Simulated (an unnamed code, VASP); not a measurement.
## One calculation of PbSe, two programs

File POSCAR:

```
PbSe
1.0
    3.7681577394      0.0000000000      0.0000000000
    0.0000000000      3.7681577394      0.0000000000
    0.0000000000      0.0000000000      3.7681577394
Pb Se
1 1
Direct
    0.0000000000      0.0000000000      0.0000000000
    0.5000000000      0.5000000000      0.5000000000
```

File INCAR.step1:

```
SYSTEM = PbSe
PREC = Accurate
ENCUT = 400
EDIFF = 1E-5
ISMEAR = -1
SIGMA = 0.02
LREAL = .FALSE.
LASPH = .TRUE.
NELM = 120
ALGO = Normal
ISIF = 2
LWAVE = .TRUE.
GGA = PE
NBANDS = 17
GGA_COMPAT = .FALSE.
```

The input INCAR.step2:

```
SYSTEM = PbSe
PREC = Accurate
ENCUT = 400
EDIFF = 1E-6
ISMEAR = -1
SIGMA = 0.02
LREAL = .FALSE.
LASPH = .TRUE.
NELM = 120
ALGO = Normal
ISIF = 2
LWAVE = .FALSE.
LCHARG = .TRUE.
GGA = PE
LHFCALC = .TRUE.
HFSCREEN = 0.2079
PRECFOCK = Normal
LELF = .TRUE.
LVHAR = .TRUE.
ISTART = 1
NBANDS = 17
GGA_COMPAT = .FALSE.
```

File KPOINTS:

```
Automatic mesh
0
G
  6 6 6
  0 0 0
```

Input for the unnamed code:

```yaml
crystal:
  lattice:
    - [3.7681577394, 0.0, 0.0]
    - [0.0, 3.7681577394, 0.0]
    - [0.0, 0.0, 3.7681577394]
  atoms:
    - { symbol: Pb, position: [0.0, 0.0, 0.0] }
    - { symbol: Se, position: [0.5, 0.5, 0.5] }
kpoints:
  mp_grid: { grid: [6, 6, 6] }
hamiltonian:
  xc: hse06
scf:
  occupations: { method: fermi_dirac, width: 0.02 }
  n_extra_bands: 4
output:
  forces: true
  stress: true
  eigenvalues: true
```

Alike in both runs: task single point; functional HSE06; k mesh 6 × 6 × 6; occupations fermi-dirac, width 0.02 eV; no spin polarisation.

|  | VASP | unnamed code |
| --- | --- | --- |
| version | VASP 6.6.1 | unnamed code |
| potentials or method | VASP PAW PBE potentials, release 64 (Pb_d, Se) | plane waves, PAW |
| plane-wave cutoff (eV) | 400 | 420 |
| valence electrons in the cell | 20 | 30 |

|  | VASP | unnamed code | unnamed code less VASP |
| --- | --- | --- | --- |
| pressure (GPa) | -0.7 | -0.6 | +0.10 |

VASP's potentials hold 20 valence electrons a cell and the unnamed code's 30, so a difference there can come from the potentials and not from the codes. The unnamed code's warnings: filled band counts differ across k points, stress exchange threshold loose, stress scf threshold loose.

Spin-orbit coupling is off throughout.

How long it took:

- unnamed code: 34 s of wall time on 2 threads (processor not recorded), started by `dft run input.yaml --threads 2 --pin off --max-ram 2211MiB --backend cpu --events-out ev --progress --plain --runs-dir out`.

Each time is that of a single run on a host shared with other jobs, which can slow it. A run may also have computed things that aren't shown. The unnamed code was a development build.
